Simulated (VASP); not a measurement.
Li, 3 atoms in the cell. The structure is trigonal, space group R-3m (No. 166). The conventional cell has a = 3.038 Å, b = 3.038 Å, c = 22.300 Å, α = 90.00°, β = 90.00°, γ = 120.00°. Within 4.0 Å of Li (site symmetry -3m) lie 12 Li at 3.04 Å. Li (site symmetry 3m) has 12 Li at 3.03 to 3.04 Å within 4.0 Å. 

| Item | Value |
| --- | --- |
| Program | VASP 6.6.1 |
| Task | electric field gradients |
| Functional | PBEsol |
| Potentials or basis | VASP PAW PBE potentials, release 64 (Li_sv) |
| Cutoff | 520 eV |
| k mesh | 12 × 12 × 12 |
| Occupations | fermi-dirac, width 0.05 eV |
| Spin | no spin polarisation |
| Dipole correction | no |
| Further INCAR settings | ALGO = Normal; EDIFF = 1e-08; NBANDS = 12 |

Potentials or basis: VASP PAW PBE potentials, release 64 (Li_sv).

Launch:

```sh
$ cat potpaw_PBE.64/Li_sv/POTCAR > POTCAR
$ mpirun -np 1 vasp_std > vasp.out
```

Hardware: 1 thread of Oxide Virtual Turin-like Processor, with other jobs on the host.

Question: How long does it take, and how much memory?

Answer: Run time: 20 min on 1 thread of Oxide Virtual Turin-like Processor, on a shared host, peak memory 0.46 GiB. Counts: scf iterations 15, k points 189.
